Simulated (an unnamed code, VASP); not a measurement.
AlOs in VASP and in the unnamed code

```xyz
2
Lattice="2.9979 0.0000 0.0000 0.0000 2.9979 0.0000 0.0000 0.0000 2.9979" Properties=species:S:1:pos:R:3 pbc="T T T"
Al    0.0749    0.0749    0.0749
Os    1.4240    1.4240    1.4240
```

Change from the starting cell: shortest bond scaled by 1.1, LAPW.

Alike in both runs: task single point; functional LDA; k mesh 10 × 10 × 10; occupations fermi-dirac, width 0.05 eV; no spin polarisation.

|  | VASP | unnamed code |
| --- | --- | --- |
| version | VASP 6.6.1 | unnamed code |
| potentials or method | VASP PAW LDA potentials, release 64 (Al, Os), cutoff 520 eV | all-electron LAPW, scalar-relativistic |

The unnamed code gave:

```
pressure (GPa)                                                : 0.0
traceless stress, the component that is largest in VASP (GPa) : 4.57
rms of the force components (eV/Å)                            : 1.484
```

What did VASP give for the same quantities?

Pressure (GPa): 0.9; traceless stress, the component that is largest in VASP (GPa): 4.55; rms of the force components (eV/Å): 1.497.

LDA's correlation is that of Perdew and Zunger in VASP and of Perdew and Wang (1992) in the unnamed code. Atom by atom the forces differ by 0.012 eV/Å (rms over components). The unnamed code ran all-electron here, and VASP with PAW potentials.

Spin-orbit coupling is off throughout.

How long it took:

- unnamed code: 70 s of wall time on 1 thread of an Arm Neoverse V1, started by `dft run input.yaml --threads 1 --pin off --max-ram 2048MiB --backend cpu --events-out ev --progress --plain --runs-dir out`.

Each run was timed once on a shared host, so it is rough. A run may also have computed things that aren't shown. The unnamed code was a development build. These times show the scale of the cost.
